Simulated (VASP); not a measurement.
# NaTi3Bi2 (P6/mmm) in VASP: single point with PBE

Aim: the single point of NaTi3Bi2 with PBE.

Everything below comes from runs of VASP 6.6.1. Logs are shortened: lines on timing, memory, paths and dates and some standing lists are left out, and cuts for length are marked.

## 1. The cell of the first run

Symmetry: P6/mmm, No. 191, hexagonal system. The conventional cell has a = 6.046 Å, b = 6.046 Å, c = 4.626 Å, α = 90.00°, β = 90.00°, γ = 120.00°. Na (site symmetry 6/mmm) has 6 Bi at 3.49 Å and 12 Ti at 3.81 Å and 2 Na at 4.63 Å within 4.7 Å. Within 3.9 Å of Ti (site symmetry mmm) lie 4 Bi at 2.90 Å and 4 Ti at 3.02 Å and 4 Na at 3.81 Å. Bi (site symmetry -6m2) has 6 Ti at 2.90 Å and 3 Na at 3.49 Å and 3 Bi at 3.49 Å within 3.8 Å.

## 2. Single point, PBE

INCAR reads:

```
SYSTEM = NaTi3Bi2
PREC = Accurate ; ENCUT = 520
EDIFF = 1E-6 ; ISMEAR = 0
SIGMA = 0.1 ; LREAL = .False.
LASPH = .True. ; NELM = 60
ALGO = Fast ; ISIF = 2
LWAVE = .False. ; LCHARG = .False.
GGA = PE ; NBANDS = 46
```

KPOINTS reads:

```
Automatic mesh
0
Gamma
  6 6 8
  0 0 0
```

POSCAR reads:

```
NaTi3Bi2
1.0
    6.0462573378      0.0000000000      0.0000000000
   -3.0231286689      5.2362124524      0.0000000000
    0.0000000000      0.0000000000      4.6264589060
Na Ti Bi
1 3 2
Direct
    0.0000000000      0.0000000000      0.0000000000
    0.5000000000      0.0000000000      0.5000000000
    0.5000000000      0.5000000000      0.5000000000
    0.0000000000      0.5000000000      0.5000000000
    0.3333333333      0.6666666667      0.0000000000
    0.6666666667      0.3333333333      0.0000000000
```

Potentials or basis: VASP PAW PBE potentials, release 64 (Na_pv, Ti_sv, Bi_d).

Launch:

```bash
$ cat potpaw_PBE.64/Na_pv/POTCAR potpaw_PBE.64/Ti_sv/POTCAR potpaw_PBE.64/Bi_d/POTCAR > POTCAR
$ mpirun -np 1 vasp_std > vasp.out
```

OUTCAR:

```text
SYSTEM = NaTi3Bi2
   PREC = Accurate
   ENCUT = 520
   EDIFF = 1E-6
   ISMEAR = 0
   LREAL = .False.
   LASPH = .True.
   NELM = 60
   ISIF = 2
   GGA = PE

 ion  position               nearest neighbor table
   1  0.000  0.000  0.000-
   2  0.500  0.000  0.500-   5 2.90   6 2.90   5 2.90   6 2.90
   3  0.500  0.500  0.500-   5 2.90   6 2.90   5 2.90   6 2.90
   4  0.000  0.500  0.500-   5 2.90   6 2.90   5 2.90   6 2.90
   5  0.333  0.667  0.000-   4 2.90   4 2.90   2 2.90   2 2.90   3 2.90   3 2.90   6 3.49   6 3.49
                             6 3.49
   6  0.667  0.333  0.000-   4 2.90   4 2.90   2 2.90   2 2.90   3 2.90   3 2.90   5 3.49   5 3.49
                             5 3.49

  LATTYP: Found a hexagonal cell.
 ALAT       =     6.0462573378
 C/A-ratio  =     0.7651773068

  Lattice vectors:

 A1 = (   6.0462573378,   0.0000000000,   0.0000000000)
 A2 = (  -3.0231286689,   5.2362124524,   0.0000000000)
 A3 = (   0.0000000000,   0.0000000000,   4.6264589060)

Analysis of symmetry for initial positions (statically):
=====================================================================
 Subroutine PRICEL returns:
 Original cell was already a primitive cell.

 Routine SETGRP: Setting up the symmetry group for a
 hexagonal supercell.

 Subroutine GETGRP returns: Found 24 space group operations
 (whereof 24 operations were pure point group operations)
 out of a pool of 24 trial point group operations.

The static configuration has the point symmetry D_6h.

Analysis of symmetry for dynamics (positions and initial velocities):
=====================================================================
 Subroutine PRICEL returns:
 Original cell was already a primitive cell.

 Routine SETGRP: Setting up the symmetry group for a
 hexagonal supercell.

 Subroutine GETGRP returns: Found 24 space group operations
 (whereof 24 operations were pure point group operations)
 out of a pool of 24 trial point group operations.

The dynamic configuration has the point symmetry D_6h.

 Subroutine INISYM returns: Found 24 space group operations
 (whereof 24 operations are pure point group operations),
 and found     1 'primitive' translations

----------------------------------------------------------------------------------------

                                     Primitive cell

  volume of cell :     146.4713

  direct lattice vectors                    reciprocal lattice vectors
     6.046257338  0.000000000  0.000000000     0.165391571  0.095488868  0.000000000
    -3.023128669  5.236212452  0.000000000     0.000000000  0.190977736  0.000000000
     0.000000000  0.000000000  4.626458906     0.000000000  0.000000000  0.216148035

  length of vectors
     6.046257338  6.046257338  4.626458906     0.190977736  0.190977736  0.216148035

  position of ions in fractional coordinates (direct lattice)
     0.000000000  0.000000000  0.000000000
     0.500000000  0.000000000  0.500000000
     0.500000000  0.500000000  0.500000000
     0.000000000  0.500000000  0.500000000
     0.333333333  0.666666667  0.000000000
     0.666666667  0.333333333  0.000000000

  ion indices of the primitive-cell ions
   primitive index   ion index
                 1           1
                 2           2
                 3           3
                 4           4
                 5           5
                 6           6

----------------------------------------------------------------------------------------

 KPOINTS: Automatic mesh

Automatic generation of k-mesh.
 Grid dimensions read from file:
 generate k-points for:    6    6    8

 Generating k-lattice:

  Cartesian coordinates                     Fractional coordinates (reciprocal lattice)
     0.027565262  0.015914811  0.000000000     0.166666667 -0.000000000  0.000000000
     0.000000000  0.031829623  0.000000000     0.000000000  0.166666667  0.000000000
     0.000000000  0.000000000  0.027018504     0.000000000  0.000000000  0.125000000

  Length of vectors
     0.031829623  0.031829623  0.027018504

  Shift w.r.t. Gamma in fractional coordinates (k-lattice)
     0.000000000  0.000000000  0.000000000

 Subroutine IBZKPT returns following result:
 ===========================================

 Found     35 irreducible k-points:

 Following reciprocal coordinates:
            Coordinates               Weight
  0.000000  0.000000  0.000000      1.000000
  0.166667 -0.000000  0.000000      6.000000
  0.333333 -0.000000  0.000000      6.000000
  0.500000  0.000000  0.000000      3.000000
  0.166667  0.166667  0.000000      6.000000
  0.333333  0.166667  0.000000     12.000000
[... 16 lines left out ...]
  0.166667 -0.000000  0.375000     12.000000
  0.333333 -0.000000  0.375000     12.000000
 [... further k-points ...]
   k-points           NKPTS =     35   k-points in BZ     NKDIM =     35   number of bands    NBANDS=     46
   number of dos      NEDOS =    301   number of ions     NIONS =      6
   total plane-waves  NPLWV =  82944
   dimension x,y,z NGX =    48 NGY =   48 NGZ =   36
   dimension x,y,z NGXF=    96 NGYF=   96 NGZF=   72
   ions per type =               1   3   2
   NGX,Y,Z   is equivalent  to a cutoff of  13.20, 13.20, 12.94 a.u.
   NGXF,Y,Z  is equivalent  to a cutoff of  26.40, 26.40, 25.87 a.u.
 SYSTEM =  NaTi3Bi2
   PREC   = accura    normal or accurate (medium, high low for compatibility)
   ISTART =      0    job   : 0-new  1-cont  2-samecut
   ICHARG =      2    charge: 1-file 2-atom 10-const
   ISPIN  =      1    spin polarized calculation?
   LNONCOLLINEAR =      F non collinear calculations
   LSORBIT =      F    spin-orbit coupling
   LASPH  =      T    aspherical Exc in radial PAW
   ENCUT  =  520.0 eV  38.22 Ry    6.18 a.u.  11.24 11.24  8.60*2*pi/ulx,y,z
   NELM   =     60;   NELMIN=  2; NELMDL= -5     # of ELM steps
   EDIFF  = 0.1E-05   stopping-criterion for ELM
   LREAL  =      F    real-space projection
   EDIFFG = 0.1E-04   stopping-criterion for IOM
   NSW    =      0    number of steps for IOM
   IBRION =     -1    ionic relax: 0-MD 1-quasi-New 2-CG
   NFREE  =      0    steps in history (QN), initial steepest desc. (CG)
   ISIF   =      2    stress and relaxation
   ISYM   =      2    0-nonsym 1-usesym 2-fastsym
   POTIM  = 0.5000    time-step for ionic-motion
   TEBEG  =    0.0;   TEEND  =   0.0 temperature during run
   PSTRESS=    0.0 pullay stress
   NELECT =      73.0000    total number of electrons
   NUPDOWN=      -1.0000    fix difference up-down
   EMIN   =  10.00;   EMAX   =-10.00  energy-range for DOS
   EFERMI =   0.00;   METHOD = LEGACY
   ISMEAR =     0;   SIGMA  =   0.10  broadening in eV -4-tet -1-fermi 0-gaus
   EFERMI_NEDOS =   21; number of points for ismear=-14 and -15
   IALGO  =     68    algorithm
   IMIX   =      4    mixing-type and parameters
     AMIX     =   0.40;   BMIX     =  1.00
     AMIX_MAG =   1.60;   BMIX_MAG =  1.00
  volume/ion in A,a.u.               =      24.41       164.74
  Fermi-wavevector in a.u.,A,eV,Ry     =   1.297971  2.452809 22.922118  1.684728
  Thomas-Fermi vector in A             =   2.429329
   LORBIT       =      0    0 simple, 1 ext, 2 COOP (PROOUT), +10 PAW based schemes
   GGA     = PE    functional components
   LHFCALC =     F    Hartree Fock is set to
   AEXX    =    0.0000 exact exchange contribution
   IVDW    =     0    specifies the selected vdW correction
   LEPSILON=     F    determine dielectric tensor
   LRPA    =     F    only Hartree local field effects (RPA)
 non-spin polarized calculation
 RMM-DIIS sequential band-by-band and
 Gauss-broadening in eV      SIGMA  =   0.10
  energy-cutoff  :      520.00
  volume of cell :      146.47
 maximum number of plane-waves:      3978
 NGX is ok and might be reduce to    48

 number of electron      73.0000015 magnetization

 Free energy of the ion-electron system (eV)
  ---------------------------------------------------
  ext. energy  EPLUGINS =         0.00000000
  ---------------------------------------------------
  free energy    TOTEN  =       -31.55663261 eV

  energy without entropy =      -31.51251133  energy(sigma->0) =      -31.53457197

 E-fermi :   6.3756     XC(G=0):  -9.9410

 val. band max:        6.3744108632   @ k =   0.3333  -0.0000   0.1250
 cond. band min:       6.3923213148   @ k =   0.3333   0.1667   0.1250
 fundamental gap:      0.0179104515
 Fermi energy:         6.3755700709

 k-point     1 :       0.0000    0.0000    0.0000
  band No.  band energies     occupation
      1     -50.6535      2.00000
      2     -50.6152      2.00000
      3     -50.6152      2.00000
      4     -27.0522      2.00000
      5     -27.0128      2.00000
      6     -27.0128      2.00000
[... 38 lines left out ...]
     45       8.9676      0.00000
     46      10.1579      0.00000

 k-point     2 :       0.1667   -0.0000    0.0000
  band No.  band energies     occupation
      1     -50.6513      2.00000
      2     -50.6174      2.00000
      3     -50.6152      2.00000
      4     -27.0499      2.00000
      5     -27.0152      2.00000
      6     -27.0129      2.00000
[... 38 lines left out ...]
     45       8.9323      0.00000
     46       9.1811      0.00000

 k-point     3 :       0.3333   -0.0000    0.0000
  band No.  band energies     occupation
      1     -50.6455      2.00000
      2     -50.6233      2.00000
      3     -50.6152      2.00000
      4     -27.0439      2.00000
      5     -27.0212      2.00000
      6     -27.0129      2.00000
[... 38 lines left out ...]
     45       8.3661      0.00000
     46       8.8850      0.00000

 k-point     4 :       0.5000    0.0000    0.0000
  band No.  band energies     occupation
      1     -50.6408      2.00000
      2     -50.6280      2.00000
      3     -50.6152      2.00000
      4     -27.0391      2.00000
      5     -27.0260      2.00000
      6     -27.0129      2.00000
[... 920 lines left out ...]
     45       8.1542      0.00000
     46       8.8959      0.00000

 k-point    23 :       0.1667   -0.0000    0.3750
  band No.  band energies     occupation
      1     -50.6511      2.00000
      2     -50.6174      2.00000
      3     -50.6152      2.00000
      4     -27.0570      2.00000
      5     -27.0148      2.00000
      6     -27.0120      2.00000
[... 38 lines left out ...]
     45       8.0146      0.00000
     46       9.0138      0.00000

 k-point    24 :       0.3333   -0.0000    0.3750
  band No.  band energies     occupation
      1     -50.6453      2.00000
      2     -50.6233      2.00000
      3     -50.6152      2.00000
      4     -27.0497      2.00000
      5     -27.0221      2.00000
      6     -27.0120      2.00000
[... 38 lines left out ...]
     45       7.9266      0.00000
     46       8.3987      0.00000

 [... further k-points ...]

------------------------ aborting loop because EDIFF is reached ----------------------------------------

  FORCE on cell =-STRESS in cart. coord.  units (eV):
  Direction    XX          YY          ZZ          XY          YZ          ZX
  --------------------------------------------------------------------------------------
  -------------------------------------------------------------------------------------
  Total       -0.0305904     -0.0305904     -0.0240660     -0.0000000     -0.0000000     -0.0000000
  in kB       -0.3346133     -0.3346133     -0.2632461     -0.0000000     -0.0000000     -0.0000000
  external PRESSURE =      -0.3108242 kB  Pullay stress =       0.0000000 kB

 VOLUME and BASIS-vectors are now :
 -----------------------------------------------------------------------------
  energy-cutoff  :      520.00
  volume of cell :      146.47
      direct lattice vectors                 reciprocal lattice vectors
     6.046257338  0.000000000  0.000000000     0.165391571  0.095488868  0.000000000
    -3.023128669  5.236212452  0.000000000     0.000000000  0.190977736  0.000000000
     0.000000000  0.000000000  4.626458906     0.000000000  0.000000000  0.216148035

 POSITION                                       TOTAL-FORCE (eV/Angst)
 -----------------------------------------------------------------------------------
      0.00000      0.00000      0.00000        -0.000000      0.000000      0.000000
      3.02313      0.00000      2.31323        -0.000000      0.000000      0.000000
      1.51156      2.61811      2.31323         0.000000      0.000000      0.000000
     -1.51156      2.61811      2.31323        -0.000000      0.000000      0.000000
     -0.00000      3.49081      0.00000        -0.000000      0.000000      0.000000
      3.02313      1.74540      0.00000         0.000000     -0.000000      0.000000
 -----------------------------------------------------------------------------------
    total drift:                               -0.000000      0.000000     -0.000000

  FREE ENERGIE OF THE ION-ELECTRON SYSTEM (eV)
  ---------------------------------------------------
  free  energy   TOTEN  =       -31.5566326075 eV

  energy  without entropy=      -31.5125113315  energy(sigma->0) =      -31.53457197
```

Run time: 34 min. Hardware: 1 thread of Intel Xeon 8259CL, shared host; peak memory 0.37 GiB.

Results:

```
Free energy            : -31.5566 eV
Pressure               : 0.0 GPa
Band gap on the k mesh : zero (an odd number of electrons rules out a gap without spin polarisation)
```

Caveat: spin-orbit coupling is left out, which moves the levels of the heavy elements.
